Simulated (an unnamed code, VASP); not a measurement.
## One calculation of CdHgS2, two programs

```xyz
4
Lattice="2.0893 1.2063 6.8026 -2.0893 1.2063 6.8026 0.0000 -2.4125 6.8026" Properties=species:S:1:pos:R:3 pbc="T T T"
Cd    2.0893    1.2063    6.8159
Hg    0.0000    0.0000   10.1975
S     0.0000    0.0000    7.6309
S     0.0000    0.0000   17.8718
```

Alike in both runs: task single point; functional r2SCAN; k mesh 6 × 6 × 6; no spin polarisation.

|  | VASP | unnamed code |
| --- | --- | --- |
| version | VASP 6.6.1 | unnamed code |
| potentials or method | VASP PAW PBE potentials, release 64 (Cd, Hg, S) | plane waves |
| plane-wave cutoff (eV) | 520 | 500 |
| occupations | gaussian, width 0.01 eV | fixed |
| valence electrons in the cell | 36 | 52 |

VASP gave:

| Item | Value |
| --- | --- |
| gap on the k mesh at the Fermi level (eV) | 0.50 |
| pressure (GPa) | 0.3 |
| rms of the force components (eV/Å) | 0.002 |

Problem. Estimate the unnamed code's values.

Solution. gap on the k mesh at the Fermi level (eV): 0.51; pressure (GPa): 0.0; rms of the force components (eV/Å): 0.004.

VASP's potentials were made for PBE, not for r2SCAN. Atom by atom the forces differ by 0.005 eV/Å (rms over components). VASP's potentials hold 36 valence electrons a cell and the unnamed code's 52, so a difference there can come from the potentials and not from the codes.

Spin-orbit coupling is off throughout.

Time and hardware:

- unnamed code: 3.3 s of wall time on 4 threads of an Intel Xeon 6975P-C (Granite Rapids), started by `dft run input.yaml --threads 4 --pin off --max-ram 3686MiB --backend cpu --events-out ev --progress --plain --runs-dir out`.

Each time is that of a single run on a host shared with other jobs, which can slow it. A run may also have computed things that aren't shown. The unnamed code was a development build.
